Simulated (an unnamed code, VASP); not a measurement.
One calculation of P, two programs

File INCAR:

```
  ALGO = Normal
  EDIFF = 1E-6
  EDIFFG = -0.015
  ENCUT = 600
  GGA = PS
  IBRION = 2
  ISIF = 3
  ISMEAR = 0
  LASPH = True
  LCHARG = False
  LREAL = False
  LWAVE = False
  NELM = 80
  NSW = 80
  PREC = Accurate
  SIGMA = 0.1
```

Contents of KPOINTS:

```
k-points
0
Gamma
  6 6 6
```

File POSCAR:

```
P
1.0
    3.3174136595      0.0000000000     -4.1971738533
    3.3174136595      0.0000000000      4.1971738533
   -1.6587068297     -5.1453554183      0.0000000000
P
8
Direct
    0.5890783152      0.5162042054      0.2105650412
    0.0890783152      0.0162042054      0.2105650412
    0.0162042054      0.5890783152      0.2105650412
    0.5162042054      0.0890783152      0.2105650412
    0.4109216848      0.4837957946      0.7894349588
    0.9109216848      0.9837957946      0.7894349588
    0.9837957946      0.4109216848      0.7894349588
    0.4837957946      0.9109216848      0.7894349588
```

Input for the unnamed code:

```yaml
crystal:
  lattice:
    - [3.3174136595, 0.0, -4.1971738533]
    - [3.3174136595, 0.0, 4.1971738533]
    - [-1.6587068297, -5.1453554183, 0.0]
  atoms:
    - { symbol: P, position: [0.5890783152, 0.5162042054, 0.2105650412] }
    - { symbol: P, position: [0.0890783152, 0.0162042054, 0.2105650412] }
    - { symbol: P, position: [0.0162042054, 0.5890783152, 0.2105650412] }
    - { symbol: P, position: [0.5162042054, 0.0890783152, 0.2105650412] }
    - { symbol: P, position: [0.4109216848, 0.4837957946, 0.7894349588] }
    - { symbol: P, position: [0.9109216848, 0.9837957946, 0.7894349588] }
    - { symbol: P, position: [0.9837957946, 0.4109216848, 0.7894349588] }
    - { symbol: P, position: [0.4837957946, 0.9109216848, 0.7894349588] }
basis:
  ecutwfc: 420
kpoints:
  mp_grid: { grid: [6, 6, 6] }
hamiltonian:
  xc: pbesol
scf:
  occupations: { method: gaussian, width: 0.1 }
output:
  forces: true
  stress: true
  eigenvalues: true
relax:
  adjacent_minimum: "off"
  f_tol: 0.015
  max_steps: 60
  cell: { stress_tol: 0.15 }
```

Alike in both runs: task relaxation of cell and atoms; functional PBEsol; k mesh 6 × 6 × 6; occupations gaussian, width 0.1 eV; no spin polarisation.

```csv
,VASP,unnamed code
version,VASP 6.6.1,unnamed code
potentials or method,"VASP PAW PBE potentials, release 64 (P)","scalar-relativistic, plane waves, PAW"
plane-wave cutoff (eV),600,420
valence electrons in the cell,40,40
```

|  | VASP | unnamed code | unnamed code less VASP |
| --- | --- | --- | --- |
| gap on the k mesh at the Fermi level, each at its own relaxed structure (eV) | none | none | - |
| relaxed volume (Å³/atom) | 17.91 | 17.91 | 0.000 |
| relaxed length of the cell vector where the two differ most in proportion (Å) | 5.403 | 5.406 | +0.0032 |

VASP's potentials were made for PBE, not for PBEsol. A gap of «none» marks a metal or a gap that the smearing closes.

Run times:

- unnamed code: 18 s of wall time on 1 thread of an Intel Xeon 6975P-C (Granite Rapids), started by `dft run input.yaml --threads 1 --pin off --max-ram 2560MiB --backend cpu --events-out ev --progress --plain --runs-dir out`.

Each run was timed once on a host shared with other jobs, which can slow it. The unnamed code's time covers its whole relaxation, of 2 steps. The unnamed code was a development build. These times show the scale of the cost.
